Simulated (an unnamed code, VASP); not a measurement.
This is a calculation of SiNi3 for VASP 6.6.1.

File INCAR:

```
SYSTEM = SiNi3
PREC = Accurate ; ENCUT = 690
EDIFF = 1E-6 ; ISMEAR = -1
SIGMA = 0.05 ; LREAL = .FALSE.
LASPH = .TRUE. ; NELM = 200
ALGO = Normal ; ISIF = 2
LWAVE = .FALSE. ; LCHARG = .FALSE.
ISPIN = 2 ; MAGMOM = 0.266667 0.266667 0.266667 0
LORBIT = 11 ; NUPDOWN = 0.8
LMAXMIX = 4 ; GGA = PE
NBANDS = 41 ; GGA_COMPAT = .FALSE.
```

Contents of KPOINTS:

```
regular mesh
0
G
  6 6 6
  0 0 0
```

File POSCAR:

```
SiNi3
1.0
    3.5420000000      0.0000000000      0.0000000000
    0.0000000000      3.5420000000      0.0000000000
    0.0000000000      0.0000000000      3.5420000000
Ni Si
3 1
Direct
    0.5000000000      0.5000000000      0.0000000000
    0.5000000000      0.0000000000      0.5000000000
    0.0000000000      0.5000000000      0.5000000000
    0.0000000000      0.0000000000      0.0000000000
```

Potentials or basis: VASP PAW PBE potentials, release 64 (Ni_sv_GW, Si).

The run is started by

```sh
$ cat potpaw_PBE.64/Ni_sv_GW/POTCAR potpaw_PBE.64/Si/POTCAR > POTCAR
$ mpirun -np 1 vasp_std > vasp.out
```

Question: Translate it to the unnamed code. Potentials there: unnamed-code PAW.

Answer: As run (the cutoff follows the program's own potentials):

File input.yaml:

```yaml
crystal:
  lattice:
    - [3.542, 0.0, 0.0]
    - [0.0, 3.542, 0.0]
    - [0.0, 0.0, 3.542]
  atoms:
    - { symbol: Ni, position: [0.5, 0.5, 0.0], spin: 0.2666666667 }
    - { symbol: Ni, position: [0.5, 0.0, 0.5], spin: 0.2666666667 }
    - { symbol: Ni, position: [0.0, 0.5, 0.5], spin: 0.2666666667 }
    - { symbol: Si, position: [0.0, 0.0, 0.0] }
hamiltonian:
  xc: pbe
  pseudopotentials: { kind: paw }
magnetization:
  spin_polarized: true
  initial_magnetization: 0.8
  spin_locking: { lock_magnetization: hard }
kpoints:
  mp_grid: { grid: [6, 6, 6] }
scf:
  occupations: { method: fermi_dirac, width: 0.05 }
  lower_state_search: "off"
output:
  forces: true
  stress: true
  eigenvalues: true
```

Potentials or basis: unnamed-code PAW.

Run with:

```bash
$ dft run input.yaml --threads 2 --pin off --max-ram 5632MiB --backend cpu --events-out ev --progress --plain --runs-dir out
```

Both were run:

|  | VASP | unnamed code | unnamed code less VASP |
| --- | --- | --- | --- |
| pressure (GPa) | -6.1 | -5.2 | +0.85 |
| net moment per atom (μB) | 0.20 | 0.20 | 0.000 |

The functional is the same, so the differences come from potentials, cutoffs and numerics.

Run times:

|  | VASP | unnamed code |
| --- | --- | --- |
| wall time | not given | 2 s |
| run on | 1 core | 2 threads |
| processor | Intel Xeon Platinum 8488C (Sapphire Rapids) | Arm Neoverse V2 |
| launch command | `mpirun -np 1 vasp_std > vasp.out` | `dft run input.yaml --threads 2 --pin off --max-ram 5632MiB --backend cpu --events-out ev --progress --plain --runs-dir out` |

Each run was timed once on a host shared with other jobs, which can slow it. A time includes anything else that the run computed. The unnamed code was a development build. These times show the scale of the cost.
